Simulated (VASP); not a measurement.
# Hf (Fm-3m) in VASP: single point with LDA

Aim: the single point of Hf with LDA.

Program: VASP 6.6.1. These are calculated values, not measurements. Logs are shortened: lines on timing, memory, paths and dates and some standing lists are left out, and cuts for length are marked.

### 1 The cell of the first run

The structure is cubic, space group Fm-3m (No. 225). Conventional cell: a = 4.360 Å, b = 4.360 Å, c = 4.360 Å, α = 90.00°, β = 90.00°, γ = 90.00°. Within 4.1 Å of Hf (site symmetry m-3m) lie 12 Hf at 3.08 Å.

This isn't the form of Hf at room conditions, which is hcp.

### 2 Single point, LDA

File INCAR:

```
SYSTEM = Hf
PREC     = Accurate       ! precision mode
ENCUT    = 500            ! plane-wave cutoff, eV
EDIFF    = 1E-6           ! SCF threshold, eV
ISMEAR   = 0              ! smearing method
SIGMA    = 0.1            ! smearing width, eV
LREAL    = .FALSE.        ! projectors in reciprocal space
LASPH    = .TRUE.         ! aspherical terms in the spheres
NELM     = 120            ! most SCF steps
ALGO     = Normal         ! electronic algorithm
ISIF     = 2              ! what is computed and relaxed
LWAVE    = .FALSE.        ! write WAVECAR
LCHARG   = .FALSE.        ! write CHGCAR
NBANDS   = 11             ! bands
GGA_COMPAT= .FALSE.
```

File KPOINTS:

```
regular mesh
0
G
  16 16 16
  0 0 0
```

File POSCAR:

```
Hf
1.0
    0.0000000000      2.1801834555      2.1801834555
    2.1801834555      0.0000000000      2.1801834555
    2.1801834555      2.1801834555      0.0000000000
Hf
1
Direct
    0.0000000000      0.0000000000      0.0000000000
```

Potentials or basis: VASP PAW LDA potentials, release 64 (Hf_pv).

Command:

```console
$ cat potpaw_LDA.64/Hf_pv/POTCAR > POTCAR
$ mpirun -np 1 vasp_std > vasp.out
```

OUTCAR:

```text
SYSTEM = Hf
   PREC = Accurate
   ENCUT = 500
   EDIFF = 1E-6
   ISMEAR = 0
   LREAL = .FALSE.
   LASPH = .TRUE.
   NELM = 120
   ISIF = 2

 ion  position               nearest neighbor table
   1  0.000  0.000  0.000-

  LATTYP: Found a face centered cubic cell.
 ALAT       =     4.3603669110

  Lattice vectors:

 A1 = (   0.0000000000,   2.1801834555,   2.1801834555)
 A2 = (   2.1801834555,   0.0000000000,   2.1801834555)
 A3 = (   2.1801834555,   2.1801834555,   0.0000000000)

Analysis of symmetry for initial positions (statically):
=====================================================================
 Subroutine PRICEL returns:
 Original cell was already a primitive cell.

 Routine SETGRP: Setting up the symmetry group for a
 face centered cubic supercell.

 Subroutine GETGRP returns: Found 48 space group operations
 (whereof 48 operations were pure point group operations)
 out of a pool of 48 trial point group operations.

The static configuration has the point symmetry O_h .

Analysis of symmetry for dynamics (positions and initial velocities):
=====================================================================
 Subroutine PRICEL returns:
 Original cell was already a primitive cell.

 Routine SETGRP: Setting up the symmetry group for a
 face centered cubic supercell.

 Subroutine GETGRP returns: Found 48 space group operations
 (whereof 48 operations were pure point group operations)
 out of a pool of 48 trial point group operations.

The dynamic configuration has the point symmetry O_h .

 Subroutine INISYM returns: Found 48 space group operations
 (whereof 48 operations are pure point group operations),
 and found     1 'primitive' translations

----------------------------------------------------------------------------------------

                                     Primitive cell

  volume of cell :      20.7257

  direct lattice vectors                    reciprocal lattice vectors
     0.000000000  2.180183455  2.180183455    -0.229338498  0.229338498  0.229338498
     2.180183455  0.000000000  2.180183455     0.229338498 -0.229338498  0.229338498
     2.180183455  2.180183455  0.000000000     0.229338498  0.229338498 -0.229338498

  length of vectors
     3.083245011  3.083245011  3.083245011     0.397225931  0.397225931  0.397225931

[... 81 lines left out ...]
   NSW    =      0    number of steps for IOM
   IBRION =     -1    ionic relax: 0-MD 1-quasi-New 2-CG
   NFREE  =      0    steps in history (QN), initial steepest desc. (CG)
   ISIF   =      2    stress and relaxation
   ISYM   =      2    0-nonsym 1-usesym 2-fastsym
   POTIM  = 0.5000    time-step for ionic-motion
   TEBEG  =    0.0;   TEEND  =   0.0 temperature during run
   PSTRESS=    0.0 pullay stress
   NELECT =      10.0000    total number of electrons
   NUPDOWN=      -1.0000    fix difference up-down
   EMIN   =  10.00;   EMAX   =-10.00  energy-range for DOS
   EFERMI =   0.00;   METHOD = LEGACY
   ISMEAR =     0;   SIGMA  =   0.10  broadening in eV -4-tet -1-fermi 0-gaus
   EFERMI_NEDOS =   21; number of points for ismear=-14 and -15
   IALGO  =     38    algorithm
   IMIX   =      4    mixing-type and parameters
     AMIX     =   0.40;   BMIX     =  1.00
     AMIX_MAG =   1.60;   BMIX_MAG =  1.00
  volume/ion in A,a.u.               =      20.73       139.86
  Fermi-wavevector in a.u.,A,eV,Ry     =   1.284020  2.426446 22.432026  1.648707
  Thomas-Fermi vector in A             =   2.416238
   LORBIT       =      0    0 simple, 1 ext, 2 COOP (PROOUT), +10 PAW based schemes
   GGA     = CA    functional components
   LHFCALC =     F    Hartree Fock is set to
   AEXX    =    0.0000 exact exchange contribution
   IVDW    =     0    specifies the selected vdW correction
   LEPSILON=     F    determine dielectric tensor
   LRPA    =     F    only Hartree local field effects (RPA)
 non-spin polarized calculation
 Gauss-broadening in eV      SIGMA  =   0.10
  energy-cutoff  :      500.00
  volume of cell :       20.73
 maximum number of plane-waves:       544
   NGX = 11   NGY = 11   NGZ = 11

 number of electron      10.0000001 magnetization

 Free energy of the ion-electron system (eV)
  ---------------------------------------------------
  ext. energy  EPLUGINS =         0.00000000
  ---------------------------------------------------
  free energy    TOTEN  =       -10.63474106 eV

  energy without entropy =      -10.62656253  energy(sigma->0) =      -10.63065179

 E-fermi :   5.1844     XC(G=0): -11.8235

 val. band max:        5.1831751520   @ k =  -0.3125   0.3125   0.1250
 cond. band min:       5.1980183823   @ k =   0.3125   0.0000   0.0000
 fundamental gap:      0.0148432304
 Fermi energy:         5.1843592186

 k-point     1 :       0.0000    0.0000    0.0000
  band No.  band energies     occupation
      1     -24.4152      2.00000
      2     -24.4152      2.00000
      3     -24.4152      2.00000
      4      -2.2296      2.00000
      5       6.5237      0.00000
      6       6.5237      0.00000
      7       6.5237      0.00000
      8       9.5595      0.00000
      9       9.5595      0.00000
     10      16.8432      0.00000
     11      17.5385      0.00000
[... 309 lines left out ...]
 k-point    24 :      -0.0625    0.0625    0.0000
  band No.  band energies     occupation
      1     -24.5212      2.00000
      2     -24.4455      2.00000
      3     -24.4223      2.00000
      4      -1.8323      2.00000
      5       6.1354      0.00000
      6       6.7050      0.00000
      7       6.7281      0.00000
      8       9.1763      0.00000
      9       9.5446      0.00000
     10      17.5379      0.00000
     11      17.6997      0.00000

 [... further k-points ...]

------------------------ aborting loop because EDIFF is reached ----------------------------------------

  FORCE on cell =-STRESS in cart. coord.  units (eV):
  Direction    XX          YY          ZZ          XY          YZ          ZX
  --------------------------------------------------------------------------------------
  -------------------------------------------------------------------------------------
  Total        0.0023112      0.0023112      0.0023112     -0.0000000     -0.0000000      0.0000000
  in kB        0.1786624      0.1786624      0.1786624     -0.0000000     -0.0000000      0.0000000
  external PRESSURE =       0.1786624 kB  Pullay stress =       0.0000000 kB

 VOLUME and BASIS-vectors are now :
 -----------------------------------------------------------------------------
  energy-cutoff  :      500.00
  volume of cell :       20.73
      direct lattice vectors                 reciprocal lattice vectors
     0.000000000  2.180183455  2.180183455    -0.229338498  0.229338498  0.229338498
     2.180183455  0.000000000  2.180183455     0.229338498 -0.229338498  0.229338498
     2.180183455  2.180183455  0.000000000     0.229338498  0.229338498 -0.229338498

 POSITION                                       TOTAL-FORCE (eV/Angst)
 -----------------------------------------------------------------------------------
      0.00000      0.00000      0.00000        -0.000000     -0.000000     -0.000000
 -----------------------------------------------------------------------------------
    total drift:                               -0.000000      0.000000      0.000000

  FREE ENERGIE OF THE ION-ELECTRON SYSTEM (eV)
  ---------------------------------------------------
  free  energy   TOTEN  =       -10.6347410580 eV

  energy  without entropy=      -10.6265625261  energy(sigma->0) =      -10.63065179
```

stdout:

```text
POSCAR found type information on POSCAR Hf
 POSCAR found :  1 types and       1 ions
 scaLAPACK will be used
 LDA part: xc-table for (Slater(with rela. corr.)+CA(PZ))
 , standard interpolation
 POSCAR, INCAR and KPOINTS ok, starting setup
 FFT: planning ... GRIDC
 FFT: planning ... GRID_SOFT
 FFT: planning ... GRID
 WAVECAR not read
 entering main loop
```

Run time: 15 s. Hardware: 1 thread of Intel Xeon 8481C, shared host; peak memory 0.15 GiB.

Results:

- Free energy: -10.6347 eV
- Pressure: 0.0 GPa
- Band gap on the k mesh: zero (bands 5 and 6 overlap by 1.78 eV)

Levels at points of the mesh, in eV from the Fermi level:
```csv
k point,band 3,band 4,band 5,band 6,band 7,band 8
"(0.00, 0.00, 0.00)",-29.60,-7.41,1.34,1.34,1.34,4.38
"(0.50, 0.00, 0.00)",-29.74,-3.87,1.00,1.08,1.08,6.75
"(0.50, 0.50, 0.00)",-29.98,-3.61,-2.46,3.08,6.74,7.46
```

Caveat: spin-orbit coupling is left out, which moves the levels of the heavy elements.
